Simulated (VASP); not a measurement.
# Ga4P4CO in VASP: single point with PBE+D3(BJ)

Aim: the single point of Ga4P4CO with PBE+D3(BJ).

Program: VASP 6.6.1. These are calculated values, not measurements. Logs are shortened: lines on timing, memory, paths and dates and some standing lists are left out, and cuts for length are marked.

**1. The cell of the first run**

The cell holds a slab with vacuum, 10 atoms: a = 7.762 Å, b = 7.762 Å, c = 17.047 Å, α = 90.00°, β = 90.00°, γ = 120.00°.

**2. Single point, PBE+D3(BJ)**

INCAR

```
ALGO = Normal
DIPOL = 0.5 0.5 0.292
EDIFF = 1E-6
ENCUT = 520
GGA = PE
GGA_COMPAT = F
IDIPOL = 3
ISIF = 2
ISMEAR = 0
IVDW = 12
LASPH = T
LCHARG = F
LDIPOL = T
LREAL = F
LWAVE = F
NBANDS = 52
NELM = 120
NELMDL = -8
PREC = Accurate
SIGMA = 0.05
```

KPOINTS

```
k-points
0
Gamma
  6 6 1
```

POSCAR

```
Ga4P4CO
1.0
    7.7624158695      0.0000000000      0.0000000000
   -3.8812079347      6.7224493377      0.0000000000
    0.0000000000      0.0000000000     17.0468054313
Ga P C O
4 4 1 1
Direct
    0.1666666667      0.3333333334      0.2579254775
    0.1666666667      0.8333333334      0.2579254775
    0.6666666667      0.3333333334      0.2579254775
    0.6666666667      0.8333333334      0.2579254775
    0.3333333333      0.1666666667      0.2346480703
    0.3333333333      0.6666666666      0.2346480703
    0.8333333333      0.1666666667      0.2346480703
    0.8333333333      0.6666666667      0.2346480703
    0.3333333333      0.4166666667      0.4418071868
    0.3333333333      0.4166666667      0.5084584034
```

Potentials or basis: VASP PAW PBE potentials, release 64 (Ga_d, P, C, O).

Launch:

```
$ cat potpaw_PBE.64/Ga_d/POTCAR potpaw_PBE.64/P/POTCAR potpaw_PBE.64/C/POTCAR potpaw_PBE.64/O/POTCAR > POTCAR
$ mpirun -np 1 vasp_std > vasp.out
```

OUTCAR:

```text
EDIFF = 1E-6
   ENCUT = 520
   GGA = PE
   ISIF = 2
   ISMEAR = 0
   IVDW = 12
   LASPH = T
   LREAL = F
   NELM = 120
   NELMDL = -8
   PREC = Accurate
 IVDW          = 12

 ion  position               nearest neighbor table
   1  0.167  0.333  0.258-   6 2.28   5 2.28   7 2.28
   2  0.167  0.833  0.258-   5 2.28   6 2.28   8 2.28
   3  0.667  0.333  0.258-   7 2.28   8 2.28   5 2.28
   4  0.667  0.833  0.258-   8 2.28   7 2.28   6 2.28
   5  0.333  0.167  0.235-   1 2.28   2 2.28   3 2.28
   6  0.333  0.667  0.235-   1 2.28   2 2.28   4 2.28
   7  0.833  0.167  0.235-   3 2.28   4 2.28   1 2.28
   8  0.833  0.667  0.235-   4 2.28   3 2.28   2 2.28
   9  0.333  0.417  0.442-  10 1.14
  10  0.333  0.417  0.508-   9 1.14

  LATTYP: Found a hexagonal cell.
 ALAT       =     7.7624158695
 C/A-ratio  =     2.1960695894

  Lattice vectors:

 A1 = (   7.7624158695,   0.0000000000,   0.0000000000)
 A2 = (  -3.8812079347,   6.7224493377,   0.0000000000)
 A3 = (   0.0000000000,   0.0000000000,  17.0468054313)

Analysis of symmetry for initial positions (statically):
=====================================================================
 Subroutine PRICEL returns:
 Original cell was already a primitive cell.

 Routine SETGRP: Setting up the symmetry group for a
 hexagonal supercell.

 Subroutine GETGRP returns: Found  2 space group operations
 (whereof  1 operations were pure point group operations)
 out of a pool of 24 trial point group operations.

The static configuration has the point symmetry C_1 .
 The point group associated with its full space group is C_1h.

Analysis of symmetry for dynamics (positions and initial velocities):
=====================================================================
 Subroutine PRICEL returns:
 Original cell was already a primitive cell.

 Routine SETGRP: Setting up the symmetry group for a
 hexagonal supercell.

 Subroutine GETGRP returns: Found  2 space group operations
 (whereof  1 operations were pure point group operations)
 out of a pool of 24 trial point group operations.

The dynamic configuration has the point symmetry C_1 .
 The point group associated with its full space group is C_1h.

 Subroutine INISYM returns: Found  2 space group operations
 (whereof  1 operations are pure point group operations),
 and found     1 'primitive' translations

----------------------------------------------------------------------------------------

                                     Primitive cell

  volume of cell :     889.5440

  direct lattice vectors                    reciprocal lattice vectors
     7.762415869  0.000000000  0.000000000     0.128825873  0.074377652  0.000000000
    -3.881207935  6.722449338  0.000000000     0.000000000  0.148755305  0.000000000
     0.000000000  0.000000000 17.046805431     0.000000000  0.000000000  0.058662018

  length of vectors
     7.762415869  7.762415869 17.046805431     0.148755305  0.148755305  0.058662018

  position of ions in fractional coordinates (direct lattice)
     0.166666667  0.333333333  0.257925478
     0.166666667  0.833333333  0.257925478
     0.666666667  0.333333333  0.257925478
     0.666666667  0.833333333  0.257925478
     0.333333333  0.166666667  0.234648070
     0.333333333  0.666666667  0.234648070
     0.833333333  0.166666667  0.234648070
     0.833333333  0.666666667  0.234648070
     0.333333333  0.416666667  0.441807187
     0.333333333  0.416666667  0.508458403

  ion indices of the primitive-cell ions
   primitive index   ion index
                 1           1
                 2           2
                 3           3
                 4           4
                 5           5
                 6           6
                 7           7
                 8           8
                 9           9
                10          10

----------------------------------------------------------------------------------------

 KPOINTS: k-points

Automatic generation of k-mesh.
 Grid dimensions read from file:
 generate k-points for:    6    6    1

 Generating k-lattice:

  Cartesian coordinates                     Fractional coordinates (reciprocal lattice)
     0.021470979  0.012396275  0.000000000     0.166666667  0.000000000  0.000000000
     0.000000000  0.024792551  0.000000000     0.000000000  0.166666667  0.000000000
     0.000000000  0.000000000  0.058662018     0.000000000  0.000000000  1.000000000

  Length of vectors
     0.024792551  0.024792551  0.058662018

  Shift w.r.t. Gamma in fractional coordinates (k-lattice)
     0.000000000  0.000000000  0.000000000

 Subroutine IBZKPT returns following result:
 ===========================================

 Found     13 irreducible k-points:

 Following reciprocal coordinates:
            Coordinates               Weight
  0.000000  0.000000  0.000000      1.000000
  0.166667 -0.000000  0.000000      2.000000
  0.000000  0.166667  0.000000      4.000000
  0.333333  0.000000  0.000000      2.000000
  0.000000  0.333333  0.000000      4.000000
  0.500000 -0.000000  0.000000      1.000000
  0.000000  0.500000  0.000000      2.000000
  0.166667  0.166667  0.000000      4.000000
 -0.166667  0.333333  0.000000      2.000000
  0.333333  0.166667  0.000000      4.000000
 -0.166667  0.500000  0.000000      4.000000
  0.500000  0.333333  0.000000      4.000000
  0.333333  0.333333  0.000000      2.000000
   k-points           NKPTS =     13   k-points in BZ     NKDIM =     13   number of bands    NBANDS=     52
   number of dos      NEDOS =    301   number of ions     NIONS =     10
   total plane-waves  NPLWV = 460800
   dimension x,y,z NGX =    60 NGY =   60 NGZ =  128
   dimension x,y,z NGXF=   120 NGYF=  120 NGZF=  256
   ions per type =               4   4   1   1
   NGX,Y,Z   is equivalent  to a cutoff of  12.85, 12.85, 12.48 a.u.
   NGXF,Y,Z  is equivalent  to a cutoff of  25.70, 25.70, 24.97 a.u.
 SYSTEM =  unknown system
   PREC   = accura    normal or accurate (medium, high low for compatibility)
   ISTART =      0    job   : 0-new  1-cont  2-samecut
   ICHARG =      2    charge: 1-file 2-atom 10-const
   ISPIN  =      1    spin polarized calculation?
   LNONCOLLINEAR =      F non collinear calculations
   LSORBIT =      F    spin-orbit coupling
   LASPH  =      T    aspherical Exc in radial PAW
   ENCUT  =  520.0 eV  38.22 Ry    6.18 a.u.  14.43 14.43 31.70*2*pi/ulx,y,z
   NELM   =    120;   NELMIN=  2; NELMDL= -8     # of ELM steps
   EDIFF  = 0.1E-05   stopping-criterion for ELM
   LREAL  =      F    real-space projection
   EDIFFG = 0.1E-04   stopping-criterion for IOM
   NSW    =      0    number of steps for IOM
   IBRION =     -1    ionic relax: 0-MD 1-quasi-New 2-CG
   NFREE  =      0    steps in history (QN), initial steepest desc. (CG)
   ISIF   =      2    stress and relaxation
   ISYM   =      2    0-nonsym 1-usesym 2-fastsym
   POTIM  = 0.5000    time-step for ionic-motion
   TEBEG  =    0.0;   TEEND  =   0.0 temperature during run
   PSTRESS=    0.0 pullay stress
   NELECT =      82.0000    total number of electrons
   NUPDOWN=      -1.0000    fix difference up-down
   EMIN   =  10.00;   EMAX   =-10.00  energy-range for DOS
   EFERMI =   0.00;   METHOD = LEGACY
   ISMEAR =     0;   SIGMA  =   0.05  broadening in eV -4-tet -1-fermi 0-gaus
   EFERMI_NEDOS =   21; number of points for ismear=-14 and -15
   IALGO  =     38    algorithm
   IMIX   =      4    mixing-type and parameters
     AMIX     =   0.40;   BMIX     =  1.00
     AMIX_MAG =   1.60;   BMIX_MAG =  1.00
  volume/ion in A,a.u.               =      88.95       600.29
  Fermi-wavevector in a.u.,A,eV,Ry     =   0.739532  1.397513  7.441129  0.546908
  Thomas-Fermi vector in A             =   1.833717
   LORBIT       =      0    0 simple, 1 ext, 2 COOP (PROOUT), +10 PAW based schemes
   GGA     = PE    functional components
   LHFCALC =     F    Hartree Fock is set to
   AEXX    =    0.0000 exact exchange contribution
   IVDW    =    12    specifies the selected vdW correction
   LEPSILON=     F    determine dielectric tensor
   LRPA    =     F    only Hartree local field effects (RPA)
 non-spin polarized calculation
 Gauss-broadening in eV      SIGMA  =   0.05
  energy-cutoff  :      520.00
  volume of cell :      889.54
 maximum number of plane-waves:     23979
 NGX is ok and might be reduce to    60
   NGX = 29   NGY = 29   NGZ = 63

 dipolmoment           0.000000      0.000000      0.000074 electrons x Angstroem

 number of electron      82.0000020 magnetization

 dipolmoment           0.000000      0.000000     -0.265817 electrons x Angstroem

 Free energy of the ion-electron system (eV)
  ---------------------------------------------------
  ext. energy  EPLUGINS =         0.00000000
  ---------------------------------------------------
  free energy    TOTEN  =       -47.83258910 eV

  energy without entropy =      -47.83258910  energy(sigma->0) =      -47.83258910

 E-fermi :  -3.0847     XC(G=0):  -2.9352

 val. band max:       -3.3275590742   @ k =   0.3333   0.3333   0.0000
 cond. band min:      -1.5448090810   @ k =   0.0000   0.0000   0.0000
 fundamental gap:      1.7827499932
 Fermi energy:        -3.0846500977

 k-point     1 :       0.0000    0.0000    0.0000
  band No.  band energies     occupation
      1     -27.9005      2.00000
      2     -17.8442      2.00000
      3     -17.8108      2.00000
      4     -17.8093      2.00000
      5     -17.8088      2.00000
      6     -17.7265      2.00000
[... 44 lines left out ...]
     51       0.5756      0.00000
     52       1.4790      0.00000
[... 658 lines left out ...]
     51       1.6219      0.00000
     52       1.6566      0.00000

------------------------ aborting loop because EDIFF is reached ----------------------------------------

 vacuum level on the upper side and lower side of the slab       (xc-potential included)        -0.516         0.341

 Edisp (eV)   -1.14949

 E8    (eV) :    -0.5048

  FORCE on cell =-STRESS in cart. coord.  units (eV):
  Direction    XX          YY          ZZ          XY          YZ          ZX
  --------------------------------------------------------------------------------------
  -------------------------------------------------------------------------------------
  Total      -0.29063    -0.17623     0.94299    -0.09907    -0.00751    -0.01301
  in kB      -0.52345    -0.31741     1.69843    -0.17844    -0.01353    -0.02343
  external pressure =        0.29 kB  Pullay stress =        0.00 kB

 VOLUME and BASIS-vectors are now :
 -----------------------------------------------------------------------------
  energy-cutoff  :      520.00
  volume of cell :      889.54
      direct lattice vectors                 reciprocal lattice vectors
     7.762415869  0.000000000  0.000000000     0.128825873  0.074377652  0.000000000
    -3.881207935  6.722449338  0.000000000     0.000000000  0.148755305  0.000000000
     0.000000000  0.000000000 17.046805431     0.000000000  0.000000000  0.058662018

 POSITION                                       TOTAL-FORCE (eV/Angst)
 -----------------------------------------------------------------------------------
      0.00000      2.24082      4.39681         0.038918      0.022469      0.042420
     -1.94060      5.60204      4.39681         0.038780      0.022389     -0.019668
      3.88121      2.24082      4.39681        -0.035359     -0.013083      0.000609
      1.94060      5.60204      4.39681        -0.029010     -0.024081      0.000609
      1.94060      1.12041      4.00000         0.020912     -0.035847     -0.032599
      0.00000      4.48163      4.00000        -0.020588      0.036034     -0.032599
      5.82181      1.12041      4.00000         0.006831      0.003944      0.016149
      3.88121      4.48163      4.00000        -0.013675     -0.007895      0.022084
      0.97030      2.80102      7.53140        -0.011850     -0.006841     -0.883012
      0.97030      2.80102      8.66759         0.005041      0.002910      0.886007
 -----------------------------------------------------------------------------------
    total drift:                               -0.000062     -0.000040      0.001133

  FREE ENERGIE OF THE ION-ELECTRON SYSTEM (eV)
  ---------------------------------------------------
  free  energy   TOTEN  =       -48.9820812338 eV

  energy  without entropy=      -48.9820812338  energy(sigma->0) =      -48.98208123

 vacuum level on the upper side and lower side of the slab         1.453         2.346
```

It took 57 min on 1 thread of Intel Xeon 8259CL, shared host; peak memory 1.2 GiB.

What came out:

| Property | Result |
| --- | --- |
| Free energy | -48.9821 eV |
| Largest force | 0.886 eV/Å |
| Band gap on the k mesh | 1.78 eV (least direct gap 2.08 eV) |
| Dispersion energy per atom | -0.115 eV |

Forces on the atoms (eV/Å):
```
Ga   0.039  0.022  0.042
Ga   0.039  0.022 -0.020
Ga  -0.035 -0.013  0.001
Ga  -0.029 -0.024  0.001
P    0.021 -0.036 -0.033
P   -0.021  0.036 -0.033
P    0.007  0.004  0.016
P   -0.014 -0.008  0.022
C   -0.012 -0.007 -0.883
O    0.005  0.003  0.886
```

Levels at points of the mesh, in eV from the valence-band top:
| k point | band 37 | band 38 | band 39 | band 40 | band 41 | band 42 | band 43 | band 44 | band 45 | band 46 |
| --- | --- | --- | --- | --- | --- | --- | --- | --- | --- | --- |
| (0.00, 0.00, 0.00) | -0.45 | -0.43 | -0.41 | -0.41 | -0.40 | 1.78 | 1.94 | 2.07 | 2.09 | 2.51 |
| (0.50, 0.00, 0.00) | -1.39 | -1.28 | -1.25 | -0.46 | -0.45 | 2.38 | 2.57 | 2.75 | 2.75 | 2.81 |
| (0.00, 0.50, 0.00) | -1.43 | -1.27 | -1.27 | -0.46 | -0.41 | 2.26 | 2.56 | 2.70 | 2.80 | 2.84 |
